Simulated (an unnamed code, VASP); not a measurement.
**One calculation of MgO, two programs**

```
Mg O
1.0
     0.00000    2.05952    2.09294
     2.05952    0.00000    2.09294
     2.05952    2.05952    0.00000
Mg O
1 1
Direct
  0.00000 0.00000 0.00000
  0.50000 0.50000 0.50000
```

Change from the starting cell: strained cell.

Alike in both runs: functional LDA; k mesh 8 × 8 × 8; occupations gaussian, width 0.02 eV; no spin polarisation.

The unnamed code relaxed the structure, and its values are those at the end. VASP's run is a single point on that final structure, the one shown.

|  | VASP | unnamed code |
| --- | --- | --- |
| version | VASP 6.6.1 | unnamed code |
| potentials or method | VASP PAW LDA potentials, release 64 (Mg_sv, O) | scalar-relativistic, plane waves, PAW |
| plane-wave cutoff (eV) | 840 | 420 |
| valence electrons in the cell | 16 | 16 |

```csv
,VASP,unnamed code,unnamed code less VASP
gap on the k mesh at the Fermi level (eV),5.16,5.15,-0.006
least direct gap on the mesh (eV),5.16,5.15,-0.006
pressure (GPa),3.1,2.6,-0.49
```

The unnamed code warns that its potentials were made for another functional, while VASP's fit it. LDA's correlation is that of Perdew and Zunger in VASP and of Perdew and Wang (1992) in the unnamed code. The unnamed code's warnings: stress scf threshold loose.

Cost of the runs:

- unnamed code: 0.43 s of wall time on 4 threads of an Arm Neoverse V1, started by `dft run input.yaml --threads 4 --pin off --max-ram 10240MiB --backend cpu --events-out ev --progress --plain --runs-dir out`.

Each time is that of a single run on a host shared with other jobs, which can slow it. The unnamed code's time covers its whole relaxation. The unnamed code was a development build.
